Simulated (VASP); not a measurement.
# I (Im-3m) in VASP: a series of runs

The runs below take I through electric field gradients, with PBE.

Everything below comes from runs of VASP 6.6.1. Logs are shortened: lines on timing, memory, paths and dates and some standing lists are left out, and cuts for length are marked.

### Step 1. The cell of the first run

Symmetry: Im-3m, No. 229, cubic system. The conventional cell has a = 4.155 Å, b = 4.155 Å, c = 4.155 Å, α = 90.00°, β = 90.00°, γ = 90.00°. I (site symmetry m-3m) has 14 I at 3.60 to 4.15 Å within 4.7 Å.

### Step 2. Electric field gradients, PBE

Contents of INCAR:

```
ALGO = Normal
EDIFF = 1E-8
ENCUT = 520
GGA = PE
ISIF = 2
ISMEAR = -1
LASPH = T
LCHARG = F
LEFG = T
LREAL = F
LWAVE = F
NBANDS = 10
NELM = 80
PREC = Accurate
SIGMA = 0.03
```

Contents of KPOINTS:

```
k-points
0
Gamma
  14 14 14
```

Contents of POSCAR:

```
I
1.0
   -2.0774101275      2.0774101275      2.0774101275
    2.0774101275     -2.0774101275      2.0774101275
    2.0774101275      2.0774101275     -2.0774101275
I
1
Direct
    0.0000000000      0.0000000000      0.0000000000
```

Potentials or basis: VASP PAW PBE potentials, release 64 (I).

Run with:

```sh
$ cat potpaw_PBE.64/I/POTCAR > POTCAR
$ mpirun -np 1 vasp_std > vasp.out
```

OUTCAR:

```text
EDIFF = 1E-8
   ENCUT = 520
   GGA = PE
   ISIF = 2
   ISMEAR = -1
   LASPH = T
   LREAL = F
   NELM = 80
   PREC = Accurate

 ion  position               nearest neighbor table
   1  0.000  0.000  0.000-

  LATTYP: Found a body centered cubic cell.
 ALAT       =     4.1548202550

  Lattice vectors:

 A1 = (  -2.0774101275,   2.0774101275,   2.0774101275)
 A2 = (   2.0774101275,  -2.0774101275,   2.0774101275)
 A3 = (   2.0774101275,   2.0774101275,  -2.0774101275)

Analysis of symmetry for initial positions (statically):
=====================================================================
 Subroutine PRICEL returns:
 Original cell was already a primitive cell.

 Routine SETGRP: Setting up the symmetry group for a
 body centered cubic supercell.

 Subroutine GETGRP returns: Found 48 space group operations
 (whereof 48 operations were pure point group operations)
 out of a pool of 48 trial point group operations.

The static configuration has the point symmetry O_h .

Analysis of symmetry for dynamics (positions and initial velocities):
=====================================================================
 Subroutine PRICEL returns:
 Original cell was already a primitive cell.

 Routine SETGRP: Setting up the symmetry group for a
 body centered cubic supercell.

 Subroutine GETGRP returns: Found 48 space group operations
 (whereof 48 operations were pure point group operations)
 out of a pool of 48 trial point group operations.

The dynamic configuration has the point symmetry O_h .

 Subroutine INISYM returns: Found 48 space group operations
 (whereof 48 operations are pure point group operations),
 and found     1 'primitive' translations

----------------------------------------------------------------------------------------

                                     Primitive cell

  volume of cell :      35.8614

  direct lattice vectors                    reciprocal lattice vectors
    -2.077410127  2.077410127  2.077410127     0.000000000  0.240684299  0.240684299
     2.077410127 -2.077410127  2.077410127     0.240684299  0.000000000  0.240684299
     2.077410127  2.077410127 -2.077410127     0.240684299  0.240684299  0.000000000

  length of vectors
     3.598179889  3.598179889  3.598179889     0.340379000  0.340379000  0.340379000

  position of ions in fractional coordinates (direct lattice)
     0.000000000  0.000000000  0.000000000

  ion indices of the primitive-cell ions
   primitive index   ion index
                 1           1

----------------------------------------------------------------------------------------

 KPOINTS: k-points

Automatic generation of k-mesh.
 Grid dimensions read from file:
 generate k-points for:   14   14   14

 Generating k-lattice:

  Cartesian coordinates                     Fractional coordinates (reciprocal lattice)
     0.000000000  0.017191736  0.017191736     0.071428571  0.000000000  0.000000000
     0.017191736  0.000000000  0.017191736     0.000000000  0.071428571  0.000000000
     0.017191736  0.017191736  0.000000000     0.000000000  0.000000000  0.071428571

  Length of vectors
     0.024312786  0.024312786  0.024312786

  Shift w.r.t. Gamma in fractional coordinates (k-lattice)
     0.000000000  0.000000000  0.000000000

 Subroutine IBZKPT returns following result:
 ===========================================

 Found    104 irreducible k-points:

 Following reciprocal coordinates:
            Coordinates               Weight
  0.000000  0.000000  0.000000      1.000000
  0.071429  0.000000  0.000000     12.000000
  0.142857  0.000000  0.000000     12.000000
  0.214286  0.000000  0.000000     12.000000
  0.285714  0.000000  0.000000     12.000000
  0.357143  0.000000  0.000000     12.000000
[... 16 lines left out ...]
  0.285714  0.285714  0.000000     24.000000
  0.357143  0.285714  0.000000     24.000000
 [... further k-points ...]
   k-points           NKPTS =    104   k-points in BZ     NKDIM =    104   number of bands    NBANDS=     10
   number of dos      NEDOS =    301   number of ions     NIONS =      1
   total plane-waves  NPLWV =  21952
   dimension x,y,z NGX =    28 NGY =   28 NGZ =   28
   dimension x,y,z NGXF=    56 NGYF=   56 NGZF=   56
   ions per type =               1
   NGX,Y,Z   is equivalent  to a cutoff of  12.94, 12.94, 12.94 a.u.
   NGXF,Y,Z  is equivalent  to a cutoff of  25.87, 25.87, 25.87 a.u.
 SYSTEM =  unknown system
   PREC   = accura    normal or accurate (medium, high low for compatibility)
   ISTART =      0    job   : 0-new  1-cont  2-samecut
   ICHARG =      2    charge: 1-file 2-atom 10-const
   ISPIN  =      1    spin polarized calculation?
   LNONCOLLINEAR =      F non collinear calculations
   LSORBIT =      F    spin-orbit coupling
   LASPH  =      T    aspherical Exc in radial PAW
   ENCUT  =  520.0 eV  38.22 Ry    6.18 a.u.   6.69  6.69  6.69*2*pi/ulx,y,z
   NELM   =     80;   NELMIN=  2; NELMDL= -5     # of ELM steps
   EDIFF  = 0.1E-07   stopping-criterion for ELM
   LREAL  =      F    real-space projection
   EDIFFG = 0.1E-06   stopping-criterion for IOM
   NSW    =      0    number of steps for IOM
   IBRION =     -1    ionic relax: 0-MD 1-quasi-New 2-CG
   NFREE  =      0    steps in history (QN), initial steepest desc. (CG)
   ISIF   =      2    stress and relaxation
   ISYM   =      2    0-nonsym 1-usesym 2-fastsym
   POTIM  = 0.5000    time-step for ionic-motion
   TEBEG  =    0.0;   TEEND  =   0.0 temperature during run
   PSTRESS=    0.0 pullay stress
   NELECT =       7.0000    total number of electrons
   NUPDOWN=      -1.0000    fix difference up-down
   EMIN   =  10.00;   EMAX   =-10.00  energy-range for DOS
   EFERMI =   0.00;   METHOD = LEGACY
   ISMEAR =    -1;   SIGMA  =   0.03  broadening in eV -4-tet -1-fermi 0-gaus
   EFERMI_NEDOS =   21; number of points for ismear=-14 and -15
   IALGO  =     38    algorithm
   IMIX   =      4    mixing-type and parameters
     AMIX     =   0.40;   BMIX     =  1.00
     AMIX_MAG =   1.60;   BMIX_MAG =  1.00
  volume/ion in A,a.u.               =      35.86       242.00
  Fermi-wavevector in a.u.,A,eV,Ry     =   0.949654  1.794585 12.270308  0.901842
  Thomas-Fermi vector in A             =   2.077957
   LORBIT       =      0    0 simple, 1 ext, 2 COOP (PROOUT), +10 PAW based schemes
   GGA     = PE    functional components
   LHFCALC =     F    Hartree Fock is set to
   AEXX    =    0.0000 exact exchange contribution
   IVDW    =     0    specifies the selected vdW correction
   LEPSILON=     F    determine dielectric tensor
   LRPA    =     F    only Hartree local field effects (RPA)
 non-spin polarized calculation
  energy-cutoff  :      520.00
  volume of cell :       35.86
 maximum number of plane-waves:       978
   NGX = 13   NGY = 13   NGZ = 13

 number of electron       7.0000001 magnetization

 Free energy of the ion-electron system (eV)
  ---------------------------------------------------
  ext. energy  EPLUGINS =         0.00000000
  ---------------------------------------------------
  free energy    TOTEN  =        -1.05724918 eV

  energy without entropy =       -1.04973517  energy(sigma->0) =       -1.05349218

 E-fermi :   4.3436     XC(G=0):  -8.9984

 val. band max:        4.3395097276   @ k =  -0.4286  -0.4286   0.0714
 cond. band min:       4.3445254387   @ k =  -0.3571  -0.4286   0.0714
 fundamental gap:      0.0050157111
 Fermi energy:         4.3436168727

 k-point     1 :       0.0000    0.0000    0.0000
  band No.  band energies     occupation
      1      -9.0783      2.00000
      2       5.1299      0.00000
      3       5.1299      0.00000
      4       5.1299      0.00000
      5      11.2345      0.00000
      6      14.0778      0.00000
      7      14.0778      0.00000
      8      14.0778      0.00000
      9      16.3341      0.00000
     10      16.3341      0.00000

 k-point     2 :       0.0714    0.0000    0.0000
  band No.  band energies     occupation
      1      -9.0233      2.00000
      2       4.7405      0.00000
      3       5.0240      0.00000
      4       5.1150      0.00000
      5      11.5712      0.00000
      6      13.7927      0.00000
      7      13.9261      0.00000
      8      14.3358      0.00000
      9      15.6480      0.00000
     10      16.0085      0.00000

 k-point     3 :       0.1429    0.0000    0.0000
  band No.  band energies     occupation
      1      -8.8633      2.00000
      2       3.8150      2.00000
      3       4.7480      0.00000
      4       5.0723      0.00000
      5      12.0046      0.00000
      6      13.2150      0.00000
      7      13.7475      0.00000
      8      15.0664      0.00000
      9      15.5486      0.00000
     10      15.6796      0.00000

 k-point     4 :       0.2143    0.0000    0.0000
  band No.  band energies     occupation
      1      -8.6137      2.00000
      2       2.7069      2.00000
      3       4.3924      0.32846
      4       5.0091      0.00000
      5      11.6033      0.00000
      6      12.6309      0.00000
      7      14.4009      0.00000
      8      15.5840      0.00000
      9      16.1386      0.00000
     10      16.1748      0.00000
[... 222 lines left out ...]
 k-point    22 :       0.3571    0.2143    0.0000
  band No.  band energies     occupation
      1      -7.5276      2.00000
      2       0.4139      2.00000
      3       2.1536      2.00000
      4       4.2842      1.75741
      5      11.2630      0.00000
      6      13.0163      0.00000
      7      15.2777      0.00000
      8      16.3076      0.00000
      9      19.0263      0.00000
     10      20.4660      0.00000

 k-point    23 :       0.2857    0.2857    0.0000
  band No.  band energies     occupation
      1      -7.5109      2.00000
      2       0.6571      2.00000
      3       1.7625      2.00000
      4       4.2457      1.92627
      5      11.4604      0.00000
      6      13.3011      0.00000
      7      14.9456      0.00000
      8      16.8386      0.00000
      9      18.0743      0.00000
     10      20.7686      0.00000

 k-point    24 :       0.3571    0.2857    0.0000
  band No.  band energies     occupation
      1      -7.4513      2.00000
      2       0.7583      2.00000
      3       1.4267      2.00000
      4       4.2157      1.97221
      5      11.4844      0.00000
      6      13.6552      0.00000
      7      14.5286      0.00000
      8      17.1802      0.00000
      9      18.4655      0.00000
     10      20.2949      0.00000

 [... further k-points ...]

------------------------ aborting loop because EDIFF is reached ----------------------------------------

  FORCE on cell =-STRESS in cart. coord.  units (eV):
  Direction    XX          YY          ZZ          XY          YZ          ZX
  --------------------------------------------------------------------------------------
  -------------------------------------------------------------------------------------
  Total       -0.0032261     -0.0032261     -0.0032261     -0.0000000      0.0000000      0.0000000
  in kB       -0.1441329     -0.1441329     -0.1441329     -0.0000000      0.0000000      0.0000000
  external PRESSURE =      -0.1441329 kB  Pullay stress =       0.0000000 kB

 VOLUME and BASIS-vectors are now :
 -----------------------------------------------------------------------------
  energy-cutoff  :      520.00
  volume of cell :       35.86
      direct lattice vectors                 reciprocal lattice vectors
    -2.077410127  2.077410127  2.077410127     0.000000000  0.240684299  0.240684299
     2.077410127 -2.077410127  2.077410127     0.240684299  0.000000000  0.240684299
     2.077410127  2.077410127 -2.077410127     0.240684299  0.240684299  0.000000000

 POSITION                                       TOTAL-FORCE (eV/Angst)
 -----------------------------------------------------------------------------------
      0.00000      0.00000      0.00000         0.000000     -0.000000      0.000000
 -----------------------------------------------------------------------------------
    total drift:                                0.000000      0.000000     -0.000000

  FREE ENERGIE OF THE ION-ELECTRON SYSTEM (eV)
  ---------------------------------------------------
  free  energy   TOTEN  =        -1.0572491785 eV

  energy  without entropy=       -1.0497351730  energy(sigma->0) =       -1.05349218

 Electric field gradients (V/A^2)
---------------------------------------------------------------------
 ion       V_xx      V_yy      V_zz      V_xy      V_xz      V_yz
---------------------------------------------------------------------
   1       0.000    -0.000    -0.000     0.000     0.000     0.000
---------------------------------------------------------------------

 Electric field gradients after diagonalization (V/A^2)
 (convention: |V_zz| > |V_xx| > |V_yy|)
----------------------------------------------------------------------
 ion       V_xx      V_yy      V_zz     asymmetry (V_yy - V_xx)/ V_zz
----------------------------------------------------------------------
   1      -0.000    -0.000     0.000       0.000
----------------------------------------------------------------------

           NMR quadrupolar parameters

 Cq : quadrupolar parameter    Cq=e*Q*V_zz/h
 eta: asymmetry parameters     (V_yy - V_xx)/ V_zz
 Q  : nuclear electric quadrupole moment in mb (millibarn)
----------------------------------------------------------------------
 ion       Cq(MHz)       eta       Q (mb)
----------------------------------------------------------------------
   1       0.000       0.000       1.000
----------------------------------------------------------------------
```

It took 40 s on 1 thread of Intel Xeon (Emerald Rapids), shared host; peak memory 0.17 GiB.

Results:

```
Free energy                             : -1.0572 eV
Pressure                                : 0.0 GPa
Band gap on the k mesh                  : zero (an odd number of electrons rules out a gap without spin polarisation)
Largest electric field gradient by atom : under 0.05 V/Å² on every atom
```

Caveat: spin-orbit coupling is left out, which moves the levels of the heavy elements; an odd number of electrons without spin polarisation forces a metal; a magnetic or distorted state may lie lower.

[end of part 1 of 2]
